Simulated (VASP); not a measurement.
# K2FeO3 (P6/mmm) in VASP: further runs, part 2 of 2

VASP 6.6.1.

## (4) Relaxation of cell and atoms, PBE, collinear spin, ferromagnetic start

Input file INCAR:

```
SYSTEM = K2FeO3
PREC = Accurate ; ENCUT = 600
EDIFF = 1E-7 ; ISMEAR = 0
SIGMA = 0.1 ; LREAL = .FALSE.
LASPH = .TRUE. ; NELM = 200
ALGO = Normal ; ISIF = 3
LWAVE = .FALSE. ; LCHARG = .FALSE.
ISPIN = 2 ; MAGMOM = 0 0 4 0 0 0
LORBIT = 11 ; LMAXMIX = 4
GGA = PE ; IBRION = 2
NSW = 90 ; EDIFFG = -0.04
GGA_COMPAT = .FALSE. ; NELMIN = 4
```

Input file KPOINTS:

```
Automatic mesh
0
G
  3 3 6
  0 0 0
```

Input file POSCAR:

```
K2FeO3
1.0
    5.9874734300      0.0000000000      0.0000000000
   -2.9937367100      5.1853040900      0.0000000000
    0.0000000000      0.0000000000      3.4724283600
K Fe O
2 1 3
Direct
    0.6666666700      0.3333333300      0.5000000000
    0.3333333300      0.6666666700      0.5000000000
    0.0000000000      0.0000000000      0.5000000000
    0.0000000000      0.5000000000      0.0000000000
    0.5000000000      0.5000000000      0.0000000000
    0.5000000000      0.0000000000      0.0000000000
```

Potentials or basis: VASP PAW PBE potentials, release 64 (K_sv, Fe, O).

On the command line:

```bash
> cat potpaw_PBE.64/K_sv/POTCAR potpaw_PBE.64/Fe/POTCAR potpaw_PBE.64/O/POTCAR > POTCAR
> mpirun -np 1 vasp_std > vasp.out
```

OUTCAR:

```text
SYSTEM = K2FeO3
   PREC = Accurate
   ENCUT = 600
   EDIFF = 1E-7
   ISMEAR = 0
   LREAL = .FALSE.
   LASPH = .TRUE.
   NELM = 200
   ISIF = 3
   ISPIN = 2
   LORBIT = 11
   GGA = PE
   IBRION = 2
   NSW = 90
   EDIFFG = -0.04
   NELMIN = 4

 ion  position               nearest neighbor table
   1  0.667  0.333  0.500-   6 2.45   6 2.45   4 2.45   4 2.45   5 2.45   5 2.45   2 3.46   3 3.46
                             2 3.46   3 3.46   3 3.46   2 3.46
   2  0.333  0.667  0.500-   6 2.45   6 2.45   4 2.45   4 2.45   5 2.45   5 2.45   1 3.46   3 3.46
                             1 3.46   3 3.46   3 3.46   1 3.46
   3  0.000  0.000  0.500-   1 3.46   2 3.46   2 3.46   1 3.46   1 3.46   2 3.46
   4  0.000  0.500  0.000-   1 2.45   2 2.45   1 2.45   2 2.45
   5  0.500  0.500  0.000-   1 2.45   2 2.45   1 2.45   2 2.45
   6  0.500  0.000  0.000-   1 2.45   2 2.45   1 2.45   2 2.45

  LATTYP: Found a hexagonal cell.
 ALAT       =     5.9874734300
 C/A-ratio  =     0.5799488550

  Lattice vectors:

 A1 = (   5.9874734300,   0.0000000000,   0.0000000000)
 A2 = (  -2.9937367100,   5.1853040900,   0.0000000000)
 A3 = (   0.0000000000,   0.0000000000,   3.4724283600)

Analysis of symmetry for initial positions (statically):
=====================================================================
 Subroutine PRICEL returns:
 Original cell was already a primitive cell.

 Routine SETGRP: Setting up the symmetry group for a
 hexagonal supercell.

 Subroutine GETGRP returns: Found 24 space group operations
 (whereof 24 operations were pure point group operations)
 out of a pool of 24 trial point group operations.

The static configuration has the point symmetry D_6h.

Analysis of symmetry for dynamics (positions and initial velocities):
=====================================================================
 Subroutine PRICEL returns:
 Original cell was already a primitive cell.

 Routine SETGRP: Setting up the symmetry group for a
 hexagonal supercell.

 Subroutine GETGRP returns: Found 24 space group operations
 (whereof 24 operations were pure point group operations)
 out of a pool of 24 trial point group operations.

The dynamic configuration has the point symmetry D_6h.

Analysis of structural, dynamic, and magnetic symmetry:
=====================================================================
 Subroutine PRICEL returns:
 Original cell was already a primitive cell.

 Routine SETGRP: Setting up the symmetry group for a
 hexagonal supercell.

 Subroutine GETGRP returns: Found 24 space group operations
 (whereof 24 operations were pure point group operations)
 out of a pool of 24 trial point group operations.

The overall configuration has the point symmetry D_6h.

 Subroutine INISYM returns: Found 24 space group operations
 (whereof 24 operations are pure point group operations),
 and found     1 'primitive' translations

----------------------------------------------------------------------------------------

                                     Primitive cell

  volume of cell :     107.8080

  direct lattice vectors                    reciprocal lattice vectors
     5.987473430  0.000000000  0.000000000     0.167015355  0.096426360  0.000000000
    -2.993736710  5.185304090  0.000000000     0.000000000  0.192852720  0.000000000
[... 73 lines left out ...]
   ICHARG =      2    charge: 1-file 2-atom 10-const
   ISPIN  =      2    spin polarized calculation?
   LNONCOLLINEAR =      F non collinear calculations
   LSORBIT =      F    spin-orbit coupling
   LASPH  =      T    aspherical Exc in radial PAW
   ENCUT  =  600.0 eV  44.10 Ry    6.64 a.u.  11.96 11.96  6.94*2*pi/ulx,y,z
   NELM   =    200;   NELMIN=  4; NELMDL= -5     # of ELM steps
   EDIFF  = 0.1E-06   stopping-criterion for ELM
   LREAL  =      F    real-space projection
   EDIFFG = -.4E-01   stopping-criterion for IOM
   NSW    =     90    number of steps for IOM
   IBRION =      2    ionic relax: 0-MD 1-quasi-New 2-CG
   NFREE  =      1    steps in history (QN), initial steepest desc. (CG)
   ISIF   =      3    stress and relaxation
   ISYM   =      2    0-nonsym 1-usesym 2-fastsym
   POTIM  = 0.5000    time-step for ionic-motion
   TEBEG  =    0.0;   TEEND  =   0.0 temperature during run
   PSTRESS=    0.0 pullay stress
   NELECT =      44.0000    total number of electrons
   NUPDOWN=      -1.0000    fix difference up-down
   EMIN   =  10.00;   EMAX   =-10.00  energy-range for DOS
   EFERMI =   0.00;   METHOD = LEGACY
   ISMEAR =     0;   SIGMA  =   0.10  broadening in eV -4-tet -1-fermi 0-gaus
   EFERMI_NEDOS =   21; number of points for ismear=-14 and -15
   IALGO  =     38    algorithm
   IMIX   =      4    mixing-type and parameters
     AMIX     =   0.40;   BMIX     =  1.00
     AMIX_MAG =   1.60;   BMIX_MAG =  1.00
  volume/ion in A,a.u.               =      17.97       121.25
  Fermi-wavevector in a.u.,A,eV,Ry     =   1.214345  2.294779 20.063604  1.474633
  Thomas-Fermi vector in A             =   2.349768
   LORBIT       =     11    0 simple, 1 ext, 2 COOP (PROOUT), +10 PAW based schemes
   GGA     = PE    functional components
   LHFCALC =     F    Hartree Fock is set to
   AEXX    =    0.0000 exact exchange contribution
   IVDW    =     0    specifies the selected vdW correction
   LEPSILON=     F    determine dielectric tensor
   LRPA    =     F    only Hartree local field effects (RPA)
 conjugate gradient relaxation of ions
 spin polarized calculation
 Gauss-broadening in eV      SIGMA  =   0.10
  energy-cutoff  :      600.00
  volume of cell :      107.81
 maximum number of plane-waves:      3638
 NGX is ok and might be reduce to    48
   NGX = 23   NGY = 23   NGZ = 13

--------------------------------------- Ionic step        1  -------------------------------------------

 number of electron      43.9999994 magnetization       1.0182190

 Free energy of the ion-electron system (eV)
  ---------------------------------------------------
  ext. energy  EPLUGINS =         0.00000000
  ---------------------------------------------------
  free energy    TOTEN  =       -21.43484979 eV

  energy without entropy =      -21.37384854  energy(sigma->0) =      -21.40434916

------------------------ aborting loop because EDIFF is reached ----------------------------------------

  FORCE on cell =-STRESS in cart. coord.  units (eV):
  Direction    XX          YY          ZZ          XY          YZ          ZX
  --------------------------------------------------------------------------------------
  -------------------------------------------------------------------------------------
  Total        3.1646787      3.1646787      5.5324053      0.0000000     -0.0000000      0.0000000
  in kB       47.0315273     47.0315272     82.2192378      0.0000000     -0.0000000      0.0000000
  external PRESSURE =      58.7607641 kB  Pullay stress =       0.0000000 kB
[... 151 lines left out ...]
--------------------------------------- Ionic step        5  -------------------------------------------

 number of electron      43.9999969 magnetization       0.7928728

 Free energy of the ion-electron system (eV)
  ---------------------------------------------------
  ext. energy  EPLUGINS =         0.00000000
  ---------------------------------------------------
  free energy    TOTEN  =       -21.80356104 eV

  energy without entropy =      -21.74479013  energy(sigma->0) =      -21.77417558

 E-fermi :  -0.7719     XC(G=0):  -8.3137

 val. band max:       -0.7839724604   @ k =   0.3333   0.0000   0.0000
 cond. band min:      -0.7637283534   @ k =   0.0000   0.0000   0.0000
 fundamental gap:      0.0202441070
 Fermi energy:        -0.7718612758

 spin component 1

 k-point     1 :       0.0000    0.0000    0.0000
  band No.  band energies     occupation
      1     -28.2500      1.00000
      2     -28.1745      1.00000
      3     -15.7920      1.00000
      4     -15.7620      1.00000
      5     -15.7620      1.00000
      6     -11.7594      1.00000
[... 361 lines left out ...]
     27       2.4577      0.00000
     28       3.9561      0.00000
 Fermi energy:        -0.7718612758

 spin component 2

 k-point     1 :       0.0000    0.0000    0.0000
  band No.  band energies     occupation
      1     -28.2560      1.00000
      2     -28.1768      1.00000
      3     -17.3889      1.00000
      4     -17.3132      1.00000
      5     -17.3132      1.00000
      6     -11.7721      1.00000
[... 394 lines left out ...]
  FREE ENERGIE OF THE ION-ELECTRON SYSTEM (eV)
  ---------------------------------------------------
  free  energy   TOTEN  =       -21.8035610350 eV

  energy  without entropy=      -21.7447901296  energy(sigma->0) =      -21.77417558

 reached required accuracy - stopping structural energy minimisation

 total charge

# of ion       s       p       d       tot
------------------------------------------
    1        1.969   5.600   0.054   7.624
    2        1.969   5.600   0.054   7.624
    3        0.243   0.033   6.127   6.403
    4        1.595   3.156   0.000   4.751
    5        1.595   3.156   0.000   4.751
    6        1.595   3.156   0.000   4.751
--------------------------------------------------
tot          8.965  20.703   6.235  35.904

 magnetization (x)

# of ion       s       p       d       tot
------------------------------------------
    1        0.003  -0.005   0.001  -0.000
    2        0.003  -0.005   0.001  -0.000
    3        0.140   0.015   3.260   3.415
    4       -0.009  -0.808   0.000  -0.817
    5       -0.009  -0.808   0.000  -0.817
    6       -0.009  -0.808   0.000  -0.817
--------------------------------------------------
tot          0.118  -2.417   3.263   0.963
```

It took 14 min on 1 thread of Oxide Virtual Turin-like, shared host; peak memory 0.3 GiB.

Results:

```
Free energy                                           : -21.8036 eV
Relaxed volume                                        : 21.29 Å³/atom
Relaxed cell                                          : a = 6.255 Å, b = 6.255 Å, c = 3.770 Å, α = 90.00°, β = 90.00°, γ = 120.00°
Space group after relaxing (to 0.1 Å)                 : P6/mmm (No. 191)
Energy gained by relaxing                             : 61.5 meV/atom
Ionic steps                                           : 5
Pressure after relaxing                               : -0.1 GPa
Net moment                                            : 0.79 μB per cell
Site moments                                          : K -0.00; Fe +3.42; O -0.82 μB
Valence electrons inside the program's atomic spheres : K 7.62; Fe 6.40; O 4.75
```

Step by step:
```csv
step,energy change (eV),largest force (eV/Å),pressure (GPa),volume (Å³)
1,0.0000,0.0000,5.88,107.81
2,-0.2900,0.0000,2.35,118.41
3,-0.3668,0.0000,-0.17,128.39
4,-0.3669,0.0000,-0.08,127.95
5,-0.3687,0.0000,-0.10,127.75
```

Final structure:
```yaml
crystal:
  lattice:
    - [6.25536, 0.00000, 0.00000]
    - [-3.12768, 5.41730, 0.00000]
    - [0.00000, 0.00000, 3.76979]
  atoms:
    - { symbol: K, position: [0.66667, 0.33333, 0.50000] }
    - { symbol: K, position: [0.33333, 0.66667, 0.50000] }
    - { symbol: Fe, position: [0.00000, 0.00000, 0.50000] }
    - { symbol: O, position: [0.00000, 0.50000, 0.00000] }
    - { symbol: O, position: [0.50000, 0.50000, 0.00000] }
    - { symbol: O, position: [0.50000, 0.00000, 0.00000] }
```

Levels at points of the mesh, in eV from the Fermi level:
Spin up:
```
           k point  band 20  band 21  band 22  band 23  band 24  band 25
(0.00, 0.00, 0.00)    -1.08    -0.56    -0.56    -0.18     0.38     0.76
(0.00, 0.00, 0.50)    -0.46    -0.46    -0.33     0.46     0.62     0.62
```
Spin down:
| k point | band 19 | band 20 | band 21 | band 22 | band 23 | band 24 |
| --- | --- | --- | --- | --- | --- | --- |
| (0.00, 0.00, 0.00) | -1.26 | -0.88 | -0.87 | -0.21 | 0.01 | 0.01 |
| (0.00, 0.00, 0.50) | -1.16 | -1.16 | -0.12 | 0.08 | 0.08 | 0.78 |

Caveat: the k points lie up to 0.39 Å⁻¹ apart in the final cell; the volume moved by over 15 % at a fixed basis, so the end points are rough; a cell with one magnetic atom can't hold antiferromagnetic order, which such compounds often take; semilocal functionals often make such compounds metallic where correlation or magnetic order opens a gap, which also shifts bond lengths.

## (5) Overview

| task | cell | gap on the mesh (eV) | pressure (GPa) | moment (μB) |
| --- | --- | --- | --- | --- |
| single point | a = 5.987, b = 5.987, c = 3.472 Å, angles 90.0, 90.0, 120.0°, 6 atoms | none | 5.8 | 1.02 |
| single point | a = 6.172, b = 6.172, c = 3.773 Å, angles 90.0, 90.0, 120.0°, 6 atoms | none | 0.4 | 0.80 |
| relaxation of cell and atoms | relaxed from a = 5.987, b = 5.987, c = 3.472 Å, angles 90.0, 90.0, 120.0°, 6 atoms | none | -0.1 | 0.79 |

Alike in all rows: level PBE; potentials or basis VASP PAW PBE potentials, release 64 (K_sv, Fe, O); spin collinear, ferromagnetic start; k mesh 3 × 3 × 6; cutoff (eV) 600; smearing gaussian 0.1 eV.

Caveats: all runs use coarse meshes; a cell with one magnetic atom can't hold antiferromagnetic order, which such compounds often take; semilocal functionals often make such compounds metallic where correlation or magnetic order opens a gap, which also shifts bond lengths; the volume moved by over 15 % at a fixed basis, so the end points are rough (at least some runs).

Absolute energies hang on the potentials; compare differences alone.

The gap in the log of VASP goes by the Fermi energy; the results here count the filled bands.